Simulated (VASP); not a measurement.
# Pt: single point with r2SCAN+D3(BJ)

The system is Pt.

```xyz
2
Lattice="0.0000 2.6951 2.6951 2.6951 0.0000 2.6951 2.6951 2.6951 0.0000" Properties=species:S:1:pos:R:3 pbc="T T T"
Pt   -0.6738   -0.6738   -0.6738
Pt    0.6738    0.6738    0.6738
```

This isn't the form of Pt at room conditions, which is fcc.

```
Program             : VASP 6.6.1
Task                : single point
Functional          : r2SCAN
Dispersion          : D3(BJ)
Potentials or basis : VASP PAW PBE potentials, release 64 (Pt)
Cutoff              : 550 eV
k mesh              : 10 × 10 × 10
Occupations         : fermi-dirac, width 0.05 eV
Spin                : no spin polarisation
```

The pressure is 34.6 GPa, the band gap on the k mesh is zero (bands 10 and 11 overlap by 0.79 eV) and the dispersion energy per atom is -0.282 eV.

Levels at points of the mesh, in eV from the Fermi level:
| k point | band 6 | band 7 | band 8 | band 9 | band 10 | band 11 | band 12 | band 13 | band 14 | band 15 |
| --- | --- | --- | --- | --- | --- | --- | --- | --- | --- | --- |
| (0.00, 0.00, 0.00) | -5.89 | -2.63 | -2.63 | -2.63 | -0.06 | -0.06 | 11.78 | 11.94 | 13.43 | 13.43 |
| (0.50, 0.00, 0.00) | -5.89 | -2.24 | -1.93 | -1.93 | -0.57 | -0.57 | 0.93 | 9.40 | 9.40 | 10.38 |
| (0.50, 0.50, 0.00) | -4.45 | -3.55 | -3.55 | -0.22 | -0.22 | 1.55 | 1.55 | 3.99 | 3.99 | 10.83 |

It took 3.8 min on 1 thread of Intel Xeon 8259CL, on a shared host, peak memory 0.19 GiB.

Caveat: three body term missing; the cell stands under pressure; the PAW data sets were made with another functional, which shifts forces and pressure a little; spin-orbit coupling is left out, which moves the levels of the heavy elements.
